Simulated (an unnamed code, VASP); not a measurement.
# CsSc2 in VASP and in the unnamed code

```
Cs Sc
1.0
     0.00000    3.73079    3.73079
     3.73079    0.00000    3.73079
     3.73079    3.73079    0.00000
Cs Sc
1 2
Direct
  0.00000 0.00000 0.00000
  0.25000 0.25000 0.25000
  0.75000 0.75000 0.75000
```

Change from the starting cell: species swapped into the SrCl2 type (Fm-3m, No. 225).

Alike in both runs: functional PBE; k mesh 12 × 12 × 12; occupations gaussian, width 0.1 eV; no spin polarisation.

The unnamed code relaxed the structure, and its values are those at the end. VASP's run is a single point on that final structure, the one shown.

```csv
,VASP,unnamed code
version,VASP 6.6.1,unnamed code
potentials or method,"VASP PAW PBE potentials, release 64 (Cs_sv, Sc_sv)","scalar-relativistic, plane waves, PAW"
plane-wave cutoff (eV),520,420
valence electrons in the cell,31,31
```

```tsv
	VASP	unnamed code	unnamed code less VASP
gap on the k mesh at the Fermi level (eV)	none	none	-
pressure (GPa)	0.1	0.0	-0.13
```

A gap of «none» marks a metal or a gap that the smearing closes.

Neither program's run includes spin-orbit coupling.

Cost of the runs:

- unnamed code: 18 s of wall time on 1 thread of an Arm Neoverse V2, started by `dft run input.yaml --threads 1 --pin off --max-ram 2048MiB --backend cpu --events-out ev --progress --plain --runs-dir out`.

Each time is that of a single run on a shared host, so it is rough. The unnamed code's time covers its whole relaxation, of 2 steps. The unnamed code was a development build. These times show the scale of the cost.
